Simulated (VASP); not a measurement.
**Cd4O3: single point with PBE**

Crystal: Cd4O3.

```xyz
7
Lattice="3.2794 0.0000 0.0000 -1.6397 2.8400 0.0000 0.0000 0.0000 11.1779" Properties=species:S:1:pos:R:3 pbc="T T T"
Cd    0.0000    1.8933    4.1527
Cd    1.6397    0.9467    7.0252
Cd    1.6397    0.9467   10.0048
Cd    0.0000    1.8933    1.1732
O     0.0000    0.0000    2.6417
O     0.0000    0.0000    8.5362
O     0.0000    0.0000    5.5890
```

The cell was generated, and may not be a known phase.

* Program: VASP 6.6.1
* Task: single point
* Functional: PBE
* Potentials or basis: VASP PAW PBE potentials, release 64 (Cd, O)
* Cutoff: 600 eV
* k mesh: 6 × 6 × 2
* Occupations: gaussian, width 0.1 eV
* Spin: collinear spin, ferromagnetic start
* Starting moments: [0.0, 0.0, 0.0, 0.0, 1.0, 1.0, 1.0] μB
* Dipole correction: no
* Further INCAR settings: ALGO = Normal; EDIFF = 1e-06; NBANDS = 46

```
Pressure                                              : 1.3 GPa
Largest force                                         : 0.061 eV/Å
Band gap on the k mesh                                : zero (filled and empty bands overlap)
Net moment                                            : 0.00 μB per cell
Valence electrons inside the program's atomic spheres : Cd 10.21, 10.27 (each value once); O 4.90, 4.91 (each value once)
```

Forces on the atoms (eV/Å):
```
Cd   0.000  0.000 -0.061
Cd   0.000  0.000  0.061
Cd   0.000  0.000  0.009
Cd   0.000  0.000 -0.009
O    0.000  0.000 -0.033
O    0.000  0.000  0.033
O    0.000  0.000  0.000
```

Levels at points of the mesh, in eV from the Fermi level:
Spin up:
| k point | band 29 | band 30 | band 31 | band 32 | band 33 | band 34 | band 35 | band 36 | band 37 | band 38 |
| --- | --- | --- | --- | --- | --- | --- | --- | --- | --- | --- |
| (0.00, 0.00, 0.00) | -1.77 | -1.59 | -1.59 | -1.53 | -1.53 | -0.37 | -0.13 | 3.34 | 3.82 | 8.76 |
| (0.50, 0.00, 0.00) | -2.70 | -1.96 | -1.88 | -1.59 | -0.52 | 0.51 | 2.93 | 3.96 | 4.05 | 4.73 |
| (0.00, 0.00, 0.50) | -1.77 | -1.76 | -1.56 | -1.56 | -1.55 | -1.55 | 1.45 | 1.59 | 6.05 | 6.05 |
| (0.50, 0.00, 0.50) | -2.65 | -2.26 | -2.07 | -1.53 | -0.61 | 0.83 | 3.00 | 3.47 | 4.00 | 5.05 |
Spin down:
| k point | band 30 | band 31 | band 32 | band 33 | band 34 | band 35 | band 36 | band 37 |
| --- | --- | --- | --- | --- | --- | --- | --- | --- |
| (0.00, 0.00, 0.00) | -1.59 | -1.59 | -1.53 | -1.53 | -0.37 | -0.13 | 3.34 | 3.82 |
| (0.50, 0.00, 0.00) | -1.96 | -1.88 | -1.59 | -0.52 | 0.51 | 2.93 | 3.96 | 4.05 |
| (0.00, 0.00, 0.50) | -1.76 | -1.56 | -1.56 | -1.55 | -1.55 | 1.45 | 1.59 | 6.05 |
| (0.50, 0.00, 0.50) | -2.26 | -2.07 | -1.53 | -0.61 | 0.83 | 3.00 | 3.47 | 4.00 |

Wall time 4 min on 1 thread of Oxide Virtual Turin-like Processor, with other jobs on the host, peak memory 0.31 GiB.

Caveat: the k points lie up to 0.37 Å⁻¹ apart, too coarse for converged energies and pressures of a metal.
